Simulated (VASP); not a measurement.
# MgIr4C3 (P4mm) in VASP: a series of runs

Runs on MgIr4C3. Level: PBE. Tasks: single point, relaxation of cell and atoms.

Everything below comes from runs of VASP 6.6.1. Logs are shortened: lines on timing, memory, paths and dates and some standing lists are left out, and cuts for length are marked.

### Step 1. The cell of the first run

It takes space group P4mm (No. 99, tetragonal). Conventional cell: a = 5.514 Å, b = 5.514 Å, c = 4.220 Å, α = 90.00°, β = 90.00°, γ = 90.00°. Mg (site symmetry 4mm) has 8 Ir at 2.82 to 2.99 Å and 8 C at 3.27 to 3.69 Å within 3.7 Å. Within 2.7 Å of Ir (site symmetry m) lie 3 C at 2.00 to 2.01 Å and 2 Ir at 2.69 Å. Within 2.7 Å of C (site symmetry 4mm) lie 4 Ir at 2.01 Å. C (site symmetry 2mm) has 4 Ir at 2.00 Å within 2.7 Å.

### Step 2. Single point, PBE

The input, INCAR:

```
SYSTEM = MgIr4C3
  PREC = Accurate
  ENCUT = 520
  EDIFF = 1E-6
  ISMEAR = 0
  SIGMA = 0.1
  LREAL = .False.
  LASPH = .True.
  NELM = 80
  ALGO = Normal
  ISIF = 2
  LWAVE = .False.
  LCHARG = .False.
  GGA = PE
  NBANDS = 35
```

The input, KPOINTS:

```
regular mesh
0
Gamma
  6 6 8
  0 0 0
```

The input, POSCAR:

```
MgIr4C3
1.0
    5.5139249171      0.0000000000      0.0000000000
    0.0000000000      5.5139249171      0.0000000000
    0.0000000000      0.0000000000      4.2201214086
Mg Ir C
1 4 3
Direct
    0.5000000000      0.5000000000      0.7584144026
    0.2442701770      0.2442701770      0.2863765669
    0.7557298230      0.7557298230      0.2863765669
    0.7557298230      0.2442701770      0.2863765669
    0.2442701770      0.7557298230      0.2863765669
    0.0000000000      0.0000000000      0.4413888848
    0.5000000000      0.0000000000      0.1767808726
    0.0000000000      0.5000000000      0.1767808726
```

Potentials or basis: VASP PAW PBE potentials, release 64 (Mg, Ir, C).

Command:

```console
cat potpaw_PBE.64/Mg/POTCAR potpaw_PBE.64/Ir/POTCAR potpaw_PBE.64/C/POTCAR > POTCAR
mpirun -np 1 vasp_std > vasp.out
```

OUTCAR:

```text
SYSTEM = MgIr4C3
   PREC = Accurate
   ENCUT = 520
   EDIFF = 1E-6
   ISMEAR = 0
   LREAL = .False.
   LASPH = .True.
   NELM = 80
   ISIF = 2
   GGA = PE

 ion  position               nearest neighbor table
   1  0.500  0.500  0.758-   2 2.82   3 2.82   4 2.82   5 2.82   2 2.99   3 2.99   4 2.99   5 2.99

   2  0.244  0.244  0.286-   7 2.00   8 2.00   6 2.01   5 2.69   4 2.69   1 2.82   4 2.82   5 2.82
                             1 2.99
   3  0.756  0.756  0.286-   7 2.00   8 2.00   6 2.01   5 2.69   4 2.69   1 2.82   4 2.82   5 2.82
                             1 2.99
   4  0.756  0.244  0.286-   7 2.00   8 2.00   6 2.01   3 2.69   2 2.69   1 2.82   3 2.82   2 2.82
                             1 2.99
   5  0.244  0.756  0.286-   7 2.00   8 2.00   6 2.01   3 2.69   2 2.69   1 2.82   3 2.82   2 2.82
                             1 2.99
   6  0.000  0.000  0.441-   2 2.01   3 2.01   4 2.01   5 2.01
   7  0.500  0.000  0.177-   2 2.00   3 2.00   4 2.00   5 2.00
   8  0.000  0.500  0.177-   2 2.00   3 2.00   4 2.00   5 2.00

  LATTYP: Found a simple tetragonal cell.
 ALAT       =     5.5139249171
 C/A-ratio  =     0.7653570682

  Lattice vectors:

 A1 = (   5.5139249171,   0.0000000000,   0.0000000000)
 A2 = (   0.0000000000,   5.5139249171,   0.0000000000)
 A3 = (   0.0000000000,   0.0000000000,   4.2201214086)

Analysis of symmetry for initial positions (statically):
=====================================================================
 Subroutine PRICEL returns:
 Original cell was already a primitive cell.

 Routine SETGRP: Setting up the symmetry group for a
 simple tetragonal supercell.

 Subroutine GETGRP returns: Found  8 space group operations
 (whereof  8 operations were pure point group operations)
 out of a pool of 16 trial point group operations.

The static configuration has the point symmetry C_4v.

Analysis of symmetry for dynamics (positions and initial velocities):
=====================================================================
 Subroutine PRICEL returns:
 Original cell was already a primitive cell.

 Routine SETGRP: Setting up the symmetry group for a
 simple tetragonal supercell.

 Subroutine GETGRP returns: Found  8 space group operations
 (whereof  8 operations were pure point group operations)
 out of a pool of 16 trial point group operations.

The dynamic configuration has the point symmetry C_4v.

 Subroutine INISYM returns: Found  8 space group operations
 (whereof  8 operations are pure point group operations),
 and found     1 'primitive' translations

----------------------------------------------------------------------------------------

                                     Primitive cell

  volume of cell :     128.3059

  direct lattice vectors                    reciprocal lattice vectors
     5.513924917  0.000000000  0.000000000     0.181359016  0.000000000  0.000000000
     0.000000000  5.513924917  0.000000000     0.000000000  0.181359016  0.000000000
     0.000000000  0.000000000  4.220121409     0.000000000  0.000000000  0.236960007

  length of vectors
     5.513924917  5.513924917  4.220121409     0.181359016  0.181359016  0.236960007

  position of ions in fractional coordinates (direct lattice)
     0.500000000  0.500000000  0.758414403
     0.244270177  0.244270177  0.286376567
     0.755729823  0.755729823  0.286376567
     0.755729823  0.244270177  0.286376567
     0.244270177  0.755729823  0.286376567
     0.000000000  0.000000000  0.441388885
     0.500000000  0.000000000  0.176780873
     0.000000000  0.500000000  0.176780873

  ion indices of the primitive-cell ions
   primitive index   ion index
                 1           1
                 2           2
                 3           3
                 4           4
                 5           5
                 6           6
                 7           7
                 8           8

----------------------------------------------------------------------------------------

 KPOINTS: regular mesh

Automatic generation of k-mesh.
 Grid dimensions read from file:
 generate k-points for:    6    6    8

 Generating k-lattice:

  Cartesian coordinates                     Fractional coordinates (reciprocal lattice)
     0.030226503  0.000000000  0.000000000     0.166666667  0.000000000  0.000000000
     0.000000000  0.030226503  0.000000000     0.000000000  0.166666667  0.000000000
     0.000000000  0.000000000  0.029620001     0.000000000  0.000000000  0.125000000

  Length of vectors
     0.030226503  0.030226503  0.029620001

  Shift w.r.t. Gamma in fractional coordinates (k-lattice)
     0.000000000  0.000000000  0.000000000

 Subroutine IBZKPT returns following result:
 ===========================================

 Found     50 irreducible k-points:

 Following reciprocal coordinates:
            Coordinates               Weight
  0.000000  0.000000  0.000000      1.000000
  0.166667  0.000000  0.000000      4.000000
[... 35 lines left out ...]
   ISMEAR =     0;   SIGMA  =   0.10  broadening in eV -4-tet -1-fermi 0-gaus
   EFERMI_NEDOS =   21; number of points for ismear=-14 and -15
   IALGO  =     38    algorithm
   IMIX   =      4    mixing-type and parameters
     AMIX     =   0.40;   BMIX     =  1.00
     AMIX_MAG =   1.60;   BMIX_MAG =  1.00
  volume/ion in A,a.u.               =      16.04       108.23
  Fermi-wavevector in a.u.,A,eV,Ry     =   1.195774  2.259686 19.454653  1.429877
  Thomas-Fermi vector in A             =   2.331731
   LORBIT       =      0    0 simple, 1 ext, 2 COOP (PROOUT), +10 PAW based schemes
   GGA     = PE    functional components
   LHFCALC =     F    Hartree Fock is set to
   AEXX    =    0.0000 exact exchange contribution
   IVDW    =     0    specifies the selected vdW correction
   LEPSILON=     F    determine dielectric tensor
   LRPA    =     F    only Hartree local field effects (RPA)
 non-spin polarized calculation
 Gauss-broadening in eV      SIGMA  =   0.10
  energy-cutoff  :      520.00
  volume of cell :      128.31
 maximum number of plane-waves:      3480
 NGX is ok and might be reduce to    42

 number of electron      49.9999997 magnetization

 Free energy of the ion-electron system (eV)
  ---------------------------------------------------
  ext. energy  EPLUGINS =         0.00000000
  ---------------------------------------------------
  free energy    TOTEN  =       -60.05739047 eV

  energy without entropy =      -60.04990550  energy(sigma->0) =      -60.05364798

 E-fermi :   5.3660     XC(G=0): -10.7410

 val. band max:        5.3634521251   @ k =   0.3333   0.1667   0.5000
 cond. band min:       5.3910779219   @ k =   0.5000   0.0000   0.2500
 fundamental gap:      0.0276257968
 Fermi energy:         5.3659693054

 k-point     1 :       0.0000    0.0000    0.0000
  band No.  band energies     occupation
      1      -9.2696      2.00000
      2      -7.6275      2.00000
      3      -6.0446      2.00000
      4      -3.7467      2.00000
      5      -3.7467      2.00000
      6      -1.3041      2.00000
[... 27 lines left out ...]
     34      10.3600      0.00000
     35      10.7201      0.00000

 k-point     2 :       0.1667    0.0000    0.0000
  band No.  band energies     occupation
      1      -9.1243      2.00000
      2      -7.6054      2.00000
      3      -6.4026      2.00000
      4      -3.5036      2.00000
      5      -3.4840      2.00000
      6      -1.5343      2.00000
[... 27 lines left out ...]
     34      10.2866      0.00000
     35      10.5252      0.00000

 k-point     3 :       0.3333    0.0000    0.0000
  band No.  band energies     occupation
      1      -8.7150      2.00000
      2      -7.6015      2.00000
      3      -7.0828      2.00000
      4      -3.0618      2.00000
      5      -2.8147      2.00000
      6      -1.7835      2.00000
[... 27 lines left out ...]
     34      10.0063      0.00000
     35      10.9624      0.00000
[... 723 lines left out ...]
 k-point    23 :       0.3333    0.0000    0.2500
  band No.  band energies     occupation
      1      -8.6607      2.00000
      2      -7.5813      2.00000
      3      -7.0550      2.00000
      4      -3.0439      2.00000
      5      -2.7740      2.00000
      6      -1.8056      2.00000
[... 27 lines left out ...]
     34       9.6194      0.00000
     35      10.4241      0.00000

 k-point    24 :       0.5000    0.0000    0.2500
  band No.  band energies     occupation
      1      -8.2023      2.00000
      2      -7.8426      2.00000
      3      -7.3513      2.00000
      4      -2.8602      2.00000
      5      -1.9794      2.00000
      6      -1.8729      2.00000
[... 27 lines left out ...]
     34       9.8428      0.00000
     35      10.2717      0.00000

 [... further k-points ...]
[... 5 lines left out ...]
  --------------------------------------------------------------------------------------
  -------------------------------------------------------------------------------------
  Total        1.1874865      1.1874865      0.1462312      0.0000000      0.0000000      0.0000000
  in kB       14.8283429     14.8283429      1.8260138      0.0000000      0.0000000      0.0000000
  external PRESSURE =      10.4942332 kB  Pullay stress =       0.0000000 kB

 VOLUME and BASIS-vectors are now :
 -----------------------------------------------------------------------------
  energy-cutoff  :      520.00
  volume of cell :      128.31
      direct lattice vectors                 reciprocal lattice vectors
     5.513924917  0.000000000  0.000000000     0.181359016  0.000000000  0.000000000
     0.000000000  5.513924917  0.000000000     0.000000000  0.181359016  0.000000000
     0.000000000  0.000000000  4.220121409     0.000000000  0.000000000  0.236960007

 POSITION                                       TOTAL-FORCE (eV/Angst)
 -----------------------------------------------------------------------------------
      2.75696      2.75696      3.20060         0.000000      0.000000     -0.005450
      1.34689      1.34689      1.20854         0.077004      0.077004      0.026682
      4.16704      4.16704      1.20854        -0.077004     -0.077004      0.026682
      4.16704      1.34689      1.20854        -0.077004      0.077004      0.026682
      1.34689      4.16704      1.20854         0.077004     -0.077004      0.026682
      0.00000      0.00000      1.86271         0.000000     -0.000000      0.180383
      2.75696      0.00000      0.74604         0.000000      0.000000     -0.140830
      0.00000      2.75696      0.74604         0.000000      0.000000     -0.140830
 -----------------------------------------------------------------------------------
    total drift:                                0.000000     -0.000000     -0.000215

  FREE ENERGIE OF THE ION-ELECTRON SYSTEM (eV)
  ---------------------------------------------------
  free  energy   TOTEN  =       -60.0573904684 eV

  energy  without entropy=      -60.0499054992  energy(sigma->0) =      -60.05364798
```

Wall time 88 s (1 thread of Intel Xeon 6975P-C (Granite Rapids), shared host); peak memory 0.35 GiB.

What came out:

- Free energy: -60.0574 eV
- Pressure: 1.0 GPa
- Largest force: 0.180 eV/Å
- Band gap on the k mesh: zero (bands 25 and 26 overlap by 1.12 eV)

Forces on the atoms (eV/Å):
```
Mg   0.000  0.000 -0.005
Ir   0.077  0.077  0.027
Ir  -0.077 -0.077  0.027
Ir  -0.077  0.077  0.027
Ir   0.077 -0.077  0.027
C    0.000  0.000  0.180
C    0.000  0.000 -0.141
C    0.000  0.000 -0.141
```

Caveat: spin-orbit coupling is left out, which moves the levels of the heavy elements.

### Step 3. Relaxation of cell and atoms, PBE

The input, INCAR:

```
SYSTEM = MgIr4C3
PREC     = Accurate       ! precision mode
ENCUT    = 600            ! plane-wave cutoff, eV
EDIFF    = 1E-7           ! SCF threshold, eV
ISMEAR   = 0              ! smearing method
SIGMA    = 0.1            ! smearing width, eV
LREAL    = .False.        ! projectors in reciprocal space
LASPH    = .True.         ! aspherical terms in the spheres
NELM     = 80             ! most SCF steps
ALGO     = Normal         ! electronic algorithm
ISIF     = 3              ! what is computed and relaxed
LWAVE    = .False.        ! write WAVECAR
LCHARG   = .False.        ! write CHGCAR
GGA      = PE             ! functional
IBRION   = 2              ! ionic algorithm
NSW      = 80             ! ionic steps
EDIFFG   = -0.001         ! ionic threshold
```

KPOINTS is that of step 2.

The input, POSCAR:

```
MgIr4C3
1.0
    5.5139011634      0.0000000000      0.0000000000
    0.0000000000      5.5139011634      0.0000000000
    0.0000000000      0.0000000000      4.2220439299
Mg Ir C
1 4 3
Direct
    0.5000000000      0.5000000000      0.7583098879
    0.2442763608      0.2442763608      0.2863886899
    0.7557236392      0.7557236392      0.2863886899
    0.7557236392      0.2442763608      0.2863886899
    0.2442763608      0.7557236392      0.2863886899
    0.0000000000      0.0000000000      0.4413284892
    0.5000000000      0.0000000000      0.1768390818
    0.0000000000      0.5000000000      0.1768390818
```

Potentials or basis: VASP PAW PBE potentials, release 64 (Mg, Ir, C).

Command:

```console
cat potpaw_PBE.64/Mg/POTCAR potpaw_PBE.64/Ir/POTCAR potpaw_PBE.64/C/POTCAR > POTCAR
mpirun -np 1 vasp_std > vasp.out
```

Run time: 14 min. Hardware: 1 thread of Intel Xeon 6975P-C (Granite Rapids), shared host; peak memory 0.45 GiB.

It converged, with:

| Property | Result |
| --- | --- |
| Free energy | -60.0639 eV |
| Relaxed volume | 16.02 Å³/atom |
| Relaxed cell | a = 5.520 Å, b = 5.520 Å, c = 4.206 Å, α = 90.00°, β = 90.00°, γ = 90.00° |
| Space group after relaxing (to 0.1 Å) | P4mm (No. 99) |
| Energy gained by relaxing | 0.6 meV/atom |
| Ionic steps | 19 |
| Pressure after relaxing | 0.0 GPa |
| Band gap on the k mesh | zero (bands 25 and 26 overlap by 1.07 eV) |

Step by step:
```
step  energy change (eV)  largest force (eV/Å)  pressure (GPa)  volume (Å³)
   1              0.0000                0.1780            1.01       128.36
   2              0.0196                0.2804           -3.20       130.26
   3             -0.0028                0.0775           -0.13       128.85
   4             -0.0035                0.0579           -0.09       128.72
   5             -0.0041                0.0286            0.00       128.46
   6             -0.0043                0.0182           -0.05       128.39
   7             -0.0043                0.0197           -0.06       128.39
   8             -0.0044                0.0079            0.01       128.23
   9             -0.0044                0.0041            0.03       128.16
  10             -0.0044                0.0037            0.03       128.15
  11             -0.0043                0.0159           -0.16       128.20
  12             -0.0044                0.0023            0.00       128.16
  13             -0.0044                0.0027            0.00       128.16
  14             -0.0044                0.0029           -0.01       128.16
  15             -0.0044                0.0011            0.00       128.15
  16             -0.0044                0.0020            0.00       128.14
  17             -0.0044                0.0017            0.00       128.14
  18             -0.0044                0.0013            0.00       128.15
  19             -0.0044                0.0010            0.00       128.15
```

Final structure:
```cif
data_structure
_symmetry_space_group_name_H-M 'P 1'
_symmetry_Int_Tables_number 1
_cell_length_a 5.5196
_cell_length_b 5.5196
_cell_length_c 4.2063
_cell_angle_alpha 90.000
_cell_angle_beta 90.000
_cell_angle_gamma 90.000
_cell_volume 128.15
loop_
_atom_site_label
_atom_site_type_symbol
_atom_site_fract_x
_atom_site_fract_y
_atom_site_fract_z
_atom_site_occupancy
Mg1 Mg 0.50000 0.50000 0.75837 1
Ir1 Ir 0.24433 0.24433 0.28664 1
Ir2 Ir 0.75567 0.75567 0.28664 1
Ir3 Ir 0.75567 0.24433 0.28664 1
Ir4 Ir 0.24433 0.75567 0.28664 1
C1 C 0.00000 0.00000 0.44585 1
C2 C 0.50000 0.00000 0.17405 1
C3 C 0.00000 0.50000 0.17405 1
```

Levels at points of the mesh, in eV from the Fermi level:
| k point | band 22 | band 23 | band 24 | band 25 | band 26 | band 27 | band 28 | band 29 |
| --- | --- | --- | --- | --- | --- | --- | --- | --- |
| (0.00, 0.00, 0.00) | -1.22 | -0.93 | -0.60 | -0.60 | 0.66 | 0.75 | 0.80 | 1.00 |
| (0.50, 0.00, 0.00) | -2.27 | -1.50 | -1.26 | -0.81 | 0.23 | 0.83 | 1.02 | 1.09 |
| (0.50, 0.50, 0.00) | -2.79 | -2.51 | -2.51 | 0.59 | 1.11 | 1.11 | 1.82 | 2.63 |
| (0.00, 0.00, 0.50) | -1.08 | -0.99 | -0.57 | -0.57 | 0.30 | 0.75 | 0.86 | 0.86 |
| (0.50, 0.00, 0.50) | -1.41 | -1.36 | -1.33 | -1.29 | -0.48 | 0.68 | 0.96 | 1.12 |
| (0.50, 0.50, 0.50) | -1.94 | -1.94 | -1.75 | 0.14 | 0.52 | 0.52 | 1.24 | 1.91 |

Caveat: spin-orbit coupling is left out, which moves the levels of the heavy elements.

### Step 4. Single point, PBE

The input, INCAR:

```
SYSTEM = MgIr4C3
  PREC = Accurate
  ENCUT = 600
  EDIFF = 1E-6
  ISMEAR = 0
  SIGMA = 0.2
  LREAL = .FALSE.
  LASPH = .TRUE.
  NELM = 120
  ALGO = Normal
  ISIF = 2
  LWAVE = .FALSE.
  LCHARG = .FALSE.
  GGA = PE
  NBANDS = 35
  GGA_COMPAT = .FALSE.
```

The input, KPOINTS:

```
regular mesh
0
G
  3 3 4
  0 0 0
```

The input, POSCAR:

```
MgIr4C3
1.0
    5.5165440677      0.0000000000      0.0000000000
    0.0000000000      5.5165440677      0.0000000000
    0.0000000000      0.0000000000      4.2132227368
Mg Ir C
1 4 3
Direct
    0.5000000000      0.5000000000     -0.2423413774
    0.2440976976      0.2440976976      0.2841020845
    0.7559023024      0.7559023024      0.2841020845
    0.7559023024      0.2440976976      0.2841020845
    0.2440976976      0.7559023024      0.2841020845
    0.0000000000      0.0000000000      0.4446189117
    0.5000000000      0.0000000000      0.1800927139
    0.0000000000      0.5000000000      0.1800927139
```

Command:

```console
cat potpaw_PBE.64/Mg/POTCAR potpaw_PBE.64/Ir/POTCAR potpaw_PBE.64/C/POTCAR > POTCAR
mpirun -np 1 vasp_std > vasp.out
```

Run time: 74 s. Hardware: 1 thread of Intel Xeon 8481C, shared host; peak memory 0.29 GiB.

It converged, with:

```yaml
Free_energy: -60.0474 eV
Pressure: 1.2 GPa
Largest_force: 0.173 eV/Å
Band_gap_on_the_k_mesh: zero (bands 25 and 26 overlap by 0.27 eV)
```

Forces in eV/Å, atoms in the order of the input:
```
Mg   0.000  0.000 -0.025
Ir   0.056  0.056  0.043
Ir  -0.056 -0.056  0.043
Ir  -0.056  0.056  0.043
Ir   0.056 -0.056  0.043
C    0.000  0.000  0.173
C    0.000  0.000 -0.161
C    0.000  0.000 -0.161
```

Stress tensor (GPa, compression positive):
```
1.64 0.00 0.00
0.00 1.64 0.00
0.00 0.00 0.25
```

Levels at points of the mesh, in eV from the Fermi level:
| k point | band 21 | band 22 | band 23 | band 24 | band 25 | band 26 | band 27 | band 28 | band 29 | band 30 |
| --- | --- | --- | --- | --- | --- | --- | --- | --- | --- | --- |
| (0.00, 0.00, 0.00) | -1.44 | -1.18 | -0.91 | -0.64 | -0.64 | 0.66 | 0.76 | 1.02 | 1.02 | 1.07 |
| (0.00, 0.00, 0.50) | -1.22 | -1.05 | -0.98 | -0.62 | -0.62 | 0.30 | 0.76 | 0.87 | 0.87 | 1.23 |

Caveat: the k points lie up to 0.38 Å⁻¹ apart; spin-orbit coupling is left out, which moves the levels of the heavy elements.

### Step 5. Summary

```csv
task,cell,k mesh,cutoff (eV),smearing,gap on the mesh (eV),pressure (GPa),largest force (eV/Å)
single point,"a = 5.514, b = 5.514, c = 4.220 Å, 8 atoms, atomic positions A",6 × 6 × 8,520,gaussian 0.1 eV,none,1.0,0.18
relaxation of cell and atoms,"relaxed from a = 5.514, b = 5.514, c = 4.222 Å, 8 atoms, atomic positions A",6 × 6 × 8,600,gaussian 0.1 eV,none,0.0,-
single point,"a = 5.517, b = 5.517, c = 4.213 Å, 8 atoms, atomic positions B",3 × 3 × 4,600,gaussian 0.2 eV,none,1.2,0.17
```

Alike in all rows: level PBE; potentials or basis VASP PAW PBE potentials, release 64 (Mg, Ir, C); no spin polarisation.

Caveats: some runs use coarse meshes; spin-orbit coupling is left out, which moves the levels of the heavy elements.

Total energies depend on the potentials used, so only differences within one code and one set of settings carry meaning.

The gap in the log of VASP goes by the Fermi energy; the results here count the filled bands.